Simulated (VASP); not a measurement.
# Zn24O23 (a cell with a defect) in VASP: further runs

Zn24O23 (a cell with a defect) is run at these levels: PBE; tasks: single point.

All numbers are computed with VASP 6.6.1; they aren't measurements. Logs are shortened: lines on timing, memory, paths and dates and some standing lists are left out, and cuts for length are marked.

## Step 1: The cell of the first run

The cell holds a defect, 47 atoms: a = 8.428 Å, b = 8.428 Å, c = 8.428 Å, α = 84.74°, β = 84.74°, γ = 84.74°.

## Step 2: Single point, PBE (atoms taken out, then relaxed in part)

Input file INCAR:

```
  ALGO = Normal
  EDIFF = 1E-6
  ENCUT = 520
  GGA = PE
  ISIF = 2
  ISMEAR = 0
  LASPH = True
  LCHARG = False
  LREAL = Auto
  LUSENCCL = False
  LWAVE = False
  NBANDS = 242
  NELM = 100
  PREC = Accurate
  SIGMA = 0.01
```

Input file KPOINTS:

```
k-points
0
Gamma
  3 3 3
```

Input file POSCAR:

```
Zn24O23
1.0
   -3.2793907958      5.6800714764      5.2932332175
   -3.2793907959     -5.6800714763      5.2932332175
    6.5587815918     -0.0000000001      5.2932332175
Zn O
24 23
Direct
    0.3455653180      0.6788986513      0.5122319846
    0.6670626982      0.5011108797      0.3348393291
   -0.0014929282      0.8326907912      0.6657586255
    0.1677775464      0.5015059958      0.8337293648
    0.4993574578      0.8324252922      0.1651737384
    0.1681726625      0.0003960315      0.3344442130
    0.4990919589      0.3318404051      0.6660241245
    0.8313384568      0.6671791503     -0.0002835444
    0.8330497890      0.1646717901      0.5005124837
    0.3338458170      0.1663831223     -0.0019948765
    0.6678756014      0.0012089347      0.8345422680
    0.0001817553      0.3335150886      0.1668484219
    0.3344462662      0.5029964685      0.1672944866
    0.6655957043      0.3364925645     -0.0016243906
    0.0006278199      0.6677795996      0.3363298018
    0.1696631351      0.3339611532      0.5011129329
    0.4962656952      0.6788032337      0.8132865062
    0.1664738388      0.8335250845     -0.0005203737
    0.5001917512      0.1661462929      0.3331405055
    0.8328129596      0.4998071722      0.6668584179
    0.8317089427     -0.0010709623      0.1698258978
    0.3454699003     -0.0200468271      0.6629323618
    0.6466198395      0.8295990285      0.5121365670
    0.0031592312      0.1650422760      0.8322623710
    0.7898647350      0.6312138598      0.4622610278
    0.1311290763      0.9578037578      0.7892557317
    0.2978805264      0.6289276944      0.9565314017
    0.6244704245      0.9559223984      0.2977957430
    0.2955943611      0.1231980684      0.4645471931
    0.6225890651      0.4644624097      0.7911370912
    0.9594880256      0.7926087008      0.1269827933
    0.9603161266      0.2928213590      0.6259420342
    0.4592753675      0.2936494599      0.1261546923
    0.7939391254      0.1272724587      0.9606057921
    0.1267425490      0.4600758823      0.2934092156
    0.4587281698      0.6287394531      0.2986665796
    0.7924092269      0.4603029361      0.1271211207
    0.1319999130      0.7920615032      0.4620727864
    0.2954061198      0.4653332463      0.6253948365
    0.6232113052      0.7921125797      0.9557818366
    0.2926924362      0.9603847273      0.1262771659
    0.6270513939      0.2929438326      0.4593591028
    0.9596104993      0.6260257695      0.7937180606
    0.9604544540      0.1257425602      0.2936362695
    0.4587792464      0.1224485033      0.7898779719
    0.7891151699      0.9565446386      0.6254459131
    0.1269696028      0.2937877874      0.9590758936
```

Potentials or basis: VASP PAW PBE potentials, release 64 (Zn, O).

Started as:

```bash
$ cat potpaw_PBE.64/Zn/POTCAR potpaw_PBE.64/O/POTCAR > POTCAR
$ mpirun -np 1 vasp_std > vasp.out
```

OUTCAR:

```text
EDIFF = 1E-6
   ENCUT = 520
   GGA = PE
   ISIF = 2
   ISMEAR = 0
   LASPH = True
   LREAL = Auto
   NELM = 100
   PREC = Accurate

 ion  position               nearest neighbor table
   1  0.346  0.679  0.512-  36 2.02  39 2.02  38 2.02  23 2.94  22 2.94  17 2.94
   2  0.667  0.501  0.335-  42 2.00  37 2.00  36 2.01  25 2.01
   3  0.999  0.833  0.666-  43 2.00  38 2.00  46 2.01  26 2.02
   4  0.168  0.502  0.834-  43 2.00  47 2.00  39 2.01  27 2.01
   5  0.499  0.832  0.165-  41 2.00  36 2.00  40 2.01  28 2.02
   6  0.168  0.000  0.334-  41 2.00  44 2.00  38 2.01  29 2.01
   7  0.499  0.332  0.666-  42 2.00  39 2.00  45 2.01  30 2.02
   8  0.831  0.667  1.000-  37 2.00  43 2.00  40 2.01  31 2.02
   9  0.833  0.165  0.501-  44 2.00  42 2.00  46 2.01  32 2.02
  10  0.334  0.166  0.998-  47 2.00  41 2.00  45 2.01  33 2.02
  11  0.668  0.001  0.835-  34 2.00  46 2.00  45 2.00  40 2.00
  12  0.000  0.334  0.167-  47 2.00  37 2.00  44 2.00  35 2.01
  13  0.334  0.503  0.167-  35 2.01  33 2.01  27 2.02  36 2.02
  14  0.666  0.336  0.998-  33 2.00  37 2.01  30 2.01  34 2.02
  15  0.001  0.668  0.336-  35 2.01  31 2.01  25 2.02  38 2.02
  16  0.170  0.334  0.501-  35 2.01  32 2.01  29 2.02  39 2.02
  17  0.496  0.679  0.813-  27 2.02  30 2.03  40 2.03   1 2.94  23 2.96  22 2.96
  18  0.166  0.834  0.999-  31 2.00  27 2.01  26 2.01  41 2.01
  19  0.500  0.166  0.333-  33 2.00  29 2.01  28 2.01  42 2.01
  20  0.833  0.500  0.667-  32 2.00  25 2.01  30 2.01  43 2.01
  21  0.832  0.999  0.170-  31 2.00  44 2.01  28 2.01  34 2.02
  22  0.345  0.980  0.663-  29 2.02  26 2.03  45 2.03   1 2.94  23 2.96  17 2.96
  23  0.647  0.830  0.512-  25 2.02  28 2.03  46 2.03   1 2.94  17 2.96  22 2.96
  24  0.003  0.165  0.832-  32 2.00  47 2.01  26 2.01  34 2.02
  25  0.790  0.631  0.462-  20 2.01   2 2.01  15 2.02  23 2.02
  26  0.131  0.958  0.789-  18 2.01  24 2.01   3 2.02  22 2.03
  27  0.298  0.629  0.957-  18 2.01   4 2.01  13 2.02  17 2.02
  28  0.624  0.956  0.298-  19 2.01  21 2.01   5 2.02  23 2.03
  29  0.296  0.123  0.465-  19 2.01   6 2.01  16 2.02  22 2.02
[... 16 lines left out ...]
  46  0.789  0.957  0.625-  11 2.00   3 2.01   9 2.01  23 2.03
  47  0.127  0.294  0.959-  10 2.00   4 2.00  12 2.00  24 2.01

  LATTYP: Found a trigonal (rhomboedric) cell.
 ALAT       =     8.4282817860
 COS(alpha) =     0.0916368598

  Lattice vectors:

 A1 = (  -3.2793907958,   5.6800714764,   5.2932332175)
 A2 = (  -3.2793907959,  -5.6800714763,   5.2932332175)
 A3 = (   6.5587815918,  -0.0000000001,   5.2932332175)

Analysis of symmetry for initial positions (statically):
=====================================================================
 Subroutine PRICEL returns:
 Original cell was already a primitive cell.

 Routine SETGRP: Setting up the symmetry group for a
 trigonal (rhombohedral) supercell.

 Subroutine GETGRP returns: Found  3 space group operations
 (whereof  1 operations were pure point group operations)
 out of a pool of 12 trial point group operations.

The static configuration has the point symmetry C_1 .
 The point group associated with its full space group is C_3 .

Analysis of symmetry for dynamics (positions and initial velocities):
=====================================================================
 Subroutine PRICEL returns:
 Original cell was already a primitive cell.

 Routine SETGRP: Setting up the symmetry group for a
 trigonal (rhombohedral) supercell.

 Subroutine GETGRP returns: Found  3 space group operations
 (whereof  1 operations were pure point group operations)
 out of a pool of 12 trial point group operations.

The dynamic configuration has the point symmetry C_1 .
 The point group associated with its full space group is C_3 .

 Subroutine INISYM returns: Found  3 space group operations
 (whereof  1 operations are pure point group operations),
 and found     1 'primitive' translations

----------------------------------------------------------------------------------------

                                     Primitive cell

  volume of cell :     591.5879

  direct lattice vectors                    reciprocal lattice vectors
    -3.279390796  5.680071476  5.293233218    -0.050822448  0.088027061  0.062973483
    -3.279390796 -5.680071476  5.293233218    -0.050822448 -0.088027061  0.062973483
     6.558781592 -0.000000000  5.293233218     0.101644895 -0.000000000  0.062973483

  length of vectors
     8.428281786  8.428281786  8.428281786     0.119571503  0.119571503  0.119571503

  position of ions in fractional coordinates (direct lattice)
     0.345565318  0.678898651  0.512231985
     0.667062698  0.501110880  0.334839329
     0.998507072  0.832690791  0.665758625
     0.167777546  0.501505996  0.833729365
     0.499357458  0.832425292  0.165173738
     0.168172662  0.000396032  0.334444213
[... 39 lines left out ...]
     0.789115170  0.956544639  0.625445913
     0.126969603  0.293787787  0.959075894

  ion indices of the primitive-cell ions
   primitive index   ion index
                 1           1
                 2           2
                 3           3
                 4           4
                 5           5
                 6           6
[... 39 lines left out ...]
                46          46
                47          47

----------------------------------------------------------------------------------------

 KPOINTS: k-points

Automatic generation of k-mesh.
 Grid dimensions read from file:
 generate k-points for:    3    3    3

 Generating k-lattice:

  Cartesian coordinates                     Fractional coordinates (reciprocal lattice)
    -0.016940816  0.029342354  0.020991161     0.333333333  0.000000000 -0.000000000
    -0.016940816 -0.029342354  0.020991161    -0.000000000  0.333333333  0.000000000
     0.033881632 -0.000000000  0.020991161     0.000000000  0.000000000  0.333333333

  Length of vectors
     0.039857168  0.039857168  0.039857168

  Shift w.r.t. Gamma in fractional coordinates (k-lattice)
     0.000000000  0.000000000  0.000000000

 Subroutine IBZKPT returns following result:
 ===========================================

 Found      6 irreducible k-points:

 Following reciprocal coordinates:
            Coordinates               Weight
  0.000000  0.000000  0.000000      1.000000
  0.333333  0.000000  0.000000      6.000000
  0.333333  0.333333  0.000000      6.000000
 -0.333333  0.333333  0.000000      6.000000
  0.333333  0.333333  0.333333      2.000000
 -0.333333  0.333333  0.333333      6.000000
   k-points           NKPTS =      6   k-points in BZ     NKDIM =      6   number of bands    NBANDS=    242
   number of dos      NEDOS =    301   number of ions     NIONS =     47
   total plane-waves  NPLWV = 262144
   dimension x,y,z NGX =    64 NGY =   64 NGZ =   64
   dimension x,y,z NGXF=   128 NGYF=  128 NGZF=  128
   ions per type =              24  23
   NGX,Y,Z   is equivalent  to a cutoff of  12.62, 12.62, 12.62 a.u.
   NGXF,Y,Z  is equivalent  to a cutoff of  25.25, 25.25, 25.25 a.u.
 SYSTEM =  unknown system
   PREC   = accura    normal or accurate (medium, high low for compatibility)
   ISTART =      0    job   : 0-new  1-cont  2-samecut
   ICHARG =      2    charge: 1-file 2-atom 10-const
   ISPIN  =      1    spin polarized calculation?
   LNONCOLLINEAR =      F non collinear calculations
   LSORBIT =      F    spin-orbit coupling
   LASPH  =      T    aspherical Exc in radial PAW
   ENCUT  =  520.0 eV  38.22 Ry    6.18 a.u.  15.67 15.67 15.67*2*pi/ulx,y,z
   NELM   =    100;   NELMIN=  2; NELMDL= -5     # of ELM steps
   EDIFF  = 0.1E-05   stopping-criterion for ELM
   LREAL  =      T    real-space projection
   EDIFFG = 0.1E-04   stopping-criterion for IOM
   NSW    =      0    number of steps for IOM
   IBRION =     -1    ionic relax: 0-MD 1-quasi-New 2-CG
   NFREE  =      0    steps in history (QN), initial steepest desc. (CG)
   ISIF   =      2    stress and relaxation
   ISYM   =      2    0-nonsym 1-usesym 2-fastsym
   POTIM  = 0.5000    time-step for ionic-motion
   TEBEG  =    0.0;   TEEND  =   0.0 temperature during run
   PSTRESS=    0.0 pullay stress
   NELECT =     426.0000    total number of electrons
   NUPDOWN=      -1.0000    fix difference up-down
   EMIN   =  10.00;   EMAX   =-10.00  energy-range for DOS
   EFERMI =   0.00;   METHOD = LEGACY
   ISMEAR =     0;   SIGMA  =   0.01  broadening in eV -4-tet -1-fermi 0-gaus
   EFERMI_NEDOS =   21; number of points for ismear=-14 and -15
   IALGO  =     38    algorithm
   IMIX   =      4    mixing-type and parameters
     AMIX     =   0.40;   BMIX     =  1.00
     AMIX_MAG =   1.60;   BMIX_MAG =  1.00
  volume/ion in A,a.u.               =      12.59        84.94
  Fermi-wavevector in a.u.,A,eV,Ry     =   1.467365  2.772919 29.295538  2.153161
  Thomas-Fermi vector in A             =   2.582992
   LORBIT       =      0    0 simple, 1 ext, 2 COOP (PROOUT), +10 PAW based schemes
   GGA     = PE    functional components
   LHFCALC =     F    Hartree Fock is set to
   AEXX    =    0.0000 exact exchange contribution
   IVDW    =     0    specifies the selected vdW correction
   LEPSILON=     F    determine dielectric tensor
   LRPA    =     F    only Hartree local field effects (RPA)
 non-spin polarized calculation
 Gauss-broadening in eV      SIGMA  =   0.01
  energy-cutoff  :      520.00
  volume of cell :      591.59
 maximum number of plane-waves:     15956
   NGX = 31   NGY = 31   NGZ = 31

 number of electron     425.9999992 magnetization

 Free energy of the ion-electron system (eV)
  ---------------------------------------------------
  ext. energy  EPLUGINS =         0.00000000
  ---------------------------------------------------
  free energy    TOTEN  =      -205.74292640 eV

  energy without entropy =     -205.74292640  energy(sigma->0) =     -205.74292640

 E-fermi :   1.0897     XC(G=0): -10.6764

 val. band max:        1.0023990978   @ k =  -0.3333   0.3333   0.3333
 cond. band min:       2.4769122433   @ k =   0.0000   0.0000   0.0000
 fundamental gap:      1.4745131456
 Fermi energy:         1.0897080295

 k-point     1 :       0.0000    0.0000    0.0000
  band No.  band energies     occupation
      1     -16.9168      2.00000
      2     -16.4736      2.00000
      3     -16.4736      2.00000
      4     -16.4678      2.00000
      5     -16.4669      2.00000
      6     -16.4669      2.00000
[... 1357 lines left out ...]
    224       6.3506      0.00000
    225       6.4413      0.00000
 [bands above 225 left out]

------------------------ aborting loop because EDIFF is reached ----------------------------------------

  FORCE on cell =-STRESS in cart. coord.  units (eV):
  Direction    XX          YY          ZZ          XY          YZ          ZX
  --------------------------------------------------------------------------------------
  -------------------------------------------------------------------------------------
  Total       -3.8439991     -3.8439991     -3.5976488      0.0000002      0.0000000     -0.0000000
  in kB      -10.4105722    -10.4105722     -9.7433903      0.0000005      0.0000000     -0.0000000
  external PRESSURE =     -10.1881782 kB  Pullay stress =       0.0000000 kB

 VOLUME and BASIS-vectors are now :
 -----------------------------------------------------------------------------
  energy-cutoff  :      520.00
  volume of cell :      591.59
      direct lattice vectors                 reciprocal lattice vectors
    -3.279390796  5.680071476  5.293233218    -0.050822448  0.088027061  0.062973483
    -3.279390796 -5.680071476  5.293233218    -0.050822448 -0.088027061  0.062973483
     6.558781592 -0.000000000  5.293233218     0.101644895 -0.000000000  0.062973483

 POSITION                                       TOTAL-FORCE (eV/Angst)
 -----------------------------------------------------------------------------------
     -0.00000     -1.89336      8.13409         0.000000     -0.000000      0.056285
     -1.63476      0.94262      7.95580        -0.001405      0.001730      0.000779
     -1.63865      0.94185     13.21697         0.000663     -0.004206      0.000860
      3.27341     -1.89560      7.95580         0.002200      0.000352      0.000779
     -3.28410     -1.89185      7.92374        -0.003974      0.001529      0.000860
      1.64074      0.95298      2.66256        -0.000796     -0.002081      0.000779
[... 39 lines left out ...]
     -1.62254     -0.95101     12.55082         0.000658      0.000154     -0.006727
      4.91054     -0.94754      7.30378        -0.000655     -0.003701     -0.000992
 -----------------------------------------------------------------------------------
    total drift:                                0.001181      0.000366     -0.000933

  FREE ENERGIE OF THE ION-ELECTRON SYSTEM (eV)
  ---------------------------------------------------
  free  energy   TOTEN  =      -205.7429264026 eV

  energy  without entropy=     -205.7429264026  energy(sigma->0) =     -205.74292640
```

Wall time 5.2 min (1 × NVIDIA H100 80GB with 1 thread of AMD EPYC 7R13 (Zen 3), shared host); peak memory 1.8 GiB.

Results:

| Item | Value |
| --- | --- |
| Free energy | -205.7429 eV |
| Pressure | -1.0 GPa |
| Largest force | 0.056 eV/Å |
| Band gap on the k mesh | 1.47 eV |

Forces in eV/Å, atoms in the order of the input:
```
Zn   0.000  0.000  0.056
Zn  -0.001  0.002  0.001
Zn   0.001 -0.004  0.001
Zn   0.002  0.000  0.001
Zn  -0.004  0.002  0.001
Zn  -0.001 -0.002  0.001
Zn   0.003  0.003  0.001
Zn   0.000 -0.002  0.003
Zn   0.002  0.001  0.003
Zn  -0.002  0.001  0.003
Zn   0.000  0.000  0.006
Zn   0.000  0.000  0.000
Zn  -0.004 -0.002  0.003
Zn  -0.005  0.000  0.000
Zn   0.004 -0.002  0.003
Zn   0.000  0.004  0.003
Zn  -0.045 -0.025 -0.019
Zn   0.003 -0.003  0.000
Zn  -0.004 -0.001  0.000
Zn   0.001  0.004  0.000
Zn   0.002 -0.004  0.000
Zn   0.001  0.052 -0.019
Zn   0.045 -0.026 -0.019
Zn   0.002  0.004  0.000
O   -0.004 -0.003  0.004
O   -0.007 -0.001 -0.001
O   -0.001  0.005  0.004
O    0.003  0.006 -0.001
O    0.005 -0.002  0.004
O    0.004 -0.005 -0.001
O    0.002  0.002 -0.004
O   -0.003  0.000 -0.004
O    0.001 -0.003 -0.004
O    0.000  0.000  0.004
O    0.000  0.000 -0.001
O    0.007 -0.003  0.000
O    0.004  0.001 -0.001
O   -0.001  0.007  0.000
O   -0.006 -0.005  0.000
O    0.000 -0.001 -0.007
O    0.000 -0.003 -0.002
O   -0.003  0.002 -0.002
O    0.003  0.001 -0.002
O   -0.003  0.002 -0.001
O    0.000  0.000 -0.007
O    0.001  0.000 -0.007
O   -0.001 -0.004 -0.001
```

Levels at points of the mesh, in eV from the valence-band top:
| k point | band 210 | band 211 | band 212 | band 213 | band 214 | band 215 | band 216 | band 217 |
| --- | --- | --- | --- | --- | --- | --- | --- | --- |
| (0.00, 0.00, 0.00) | -0.73 | -0.36 | -0.29 | -0.29 | 1.47 | 3.24 | 3.29 | 3.29 |

Caveat: the cell differs from its parent crystal (atoms taken out, then relaxed in part).

(Continued in part 2 of 3.)
